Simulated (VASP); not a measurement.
## Si16H2O: single point with PBE+D3(BJ)

Si16H2O, a slab with vacuum:

```
Si O H
1.0
     7.66719    0.00000    0.00000
     0.00000    5.42152    0.00000
     0.00000    0.00000   23.75039
Si O H
16 1 2
Direct
  0.25000 0.00000 0.33684
  0.75000 0.00000 0.33684
  0.50000 0.25000 0.33684
  0.00000 0.25000 0.33684
  0.50000 0.50000 0.41754
  0.00000 0.50000 0.41754
  0.75000 0.75000 0.41754
  0.25000 0.75000 0.41754
  0.75831 0.97264 0.50319
  0.24498 0.04105 0.49202
  0.99027 0.26876 0.50132
  0.51471 0.23233 0.49555
  0.00730 0.47644 0.58953
  0.51095 0.53616 0.56501
  0.23351 0.70697 0.55034
  0.76075 0.76247 0.59101
  0.42493 0.34706 0.63211
  0.29243 0.35722 0.63077
  0.46193 0.43119 0.66652
```

```yaml
Program: VASP 6.6.1
Task: single point
Functional: PBE
Dispersion: D3(BJ)
Potentials_or_basis: VASP PAW PBE potentials, release 64 (Si, O, H)
Cutoff: 520 eV
k_mesh: 2 × 3 × 1
Occupations: gaussian, width 0.05 eV
Spin: no spin polarisation
```

```
Largest force              : 0.611 eV/Å
Band gap on the k mesh     : 0.05 eV
Dispersion energy per atom : -0.230 eV
```

Forces on the atoms (eV/Å):
```
Si   0.027  0.610  0.021
Si   0.062  0.497  0.267
Si   0.033 -0.530  0.052
Si  -0.126 -0.487  0.216
Si   0.302  0.091 -0.162
Si  -0.296  0.101 -0.146
Si   0.123 -0.073 -0.170
Si  -0.123 -0.216 -0.058
Si  -0.012 -0.003 -0.004
Si   0.004 -0.013  0.008
Si   0.015  0.006 -0.001
Si  -0.005  0.006 -0.003
Si   0.013 -0.001 -0.004
Si  -0.016 -0.004 -0.003
Si  -0.003 -0.001 -0.013
Si  -0.003  0.004  0.005
O    0.008  0.004 -0.081
H   -0.059 -0.021 -0.022
H    0.055  0.029  0.099
```

Levels at points of the mesh, in eV from the valence-band top:
| k point | band 34 | band 35 | band 36 | band 37 | band 38 | band 39 |
| --- | --- | --- | --- | --- | --- | --- |
| (0.00, 0.00, 0.00) | -0.44 | -0.24 | -0.15 | 0.08 | 0.26 | 0.83 |
| (0.50, 0.00, 0.00) | -0.72 | -0.54 | -0.52 | 0.08 | 0.56 | 1.03 |

It took 5.9 min on 1 thread of Intel(R) Xeon(R) 6975P-C (Granite Rapids), on a shared host, peak memory 0.87 GiB.
